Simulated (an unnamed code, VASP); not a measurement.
**Sb2C3 in VASP and in the unnamed code**

```
Sb C
1.0
     3.41528    0.00000    0.00000
    -1.70764    2.95772    0.00000
     0.00000    0.00000    7.03914
Sb C
2 3
Cartesian
  0.0000 1.9718 1.5396
  1.7076 0.9859 5.4995
  0.0000 0.0000 0.0000
  0.0000 1.9718 4.5753
  1.7076 0.9859 2.4639
```

Alike in both runs: functional PBE; k mesh 6 × 6 × 4; occupations gaussian, width 0.1 eV; no spin polarisation.

The unnamed code relaxed the structure, and its values are those at the end. VASP's run is a single point on that final structure, the one shown.

|  | VASP | unnamed code |
| --- | --- | --- |
| version | VASP 6.6.1 | unnamed code |
| potentials or method | VASP PAW PBE potentials, release 64 (Sb, C) | scalar-relativistic, plane waves, PAW |
| plane-wave cutoff (eV) | 520 | 420 |
| valence electrons in the cell | 22 | 42 |

```csv
,VASP,unnamed code,unnamed code less VASP
gap on the k mesh at the Fermi level (eV),none,none,-
pressure (GPa),0.3,0.1,-0.25
rms of the force components (eV/Å),0.038,0.003,-0.0350
```

A gap of «none» marks a metal or a gap that the smearing closes. With one functional, cell and mesh, what is left measures potentials, basis and numerics. VASP's potentials hold 22 valence electrons a cell and the unnamed code's 42, so a difference there can come from the potentials and not from the codes.

Spin-orbit coupling is off throughout.

How long it took:

- unnamed code: 88 s of wall time on 1 thread of an Intel Xeon at 2.5 GHz (Skylake/Cascade Lake), started by `dft run input.yaml --threads 1 --pin off --max-ram 2560MiB --backend cpu --events-out ev --progress --plain --runs-dir out`.

Each run was timed once on a host shared with other jobs, which can slow it. The unnamed code's time covers its whole relaxation, of 14 steps. The unnamed code was a development build. These times show the scale of the cost.
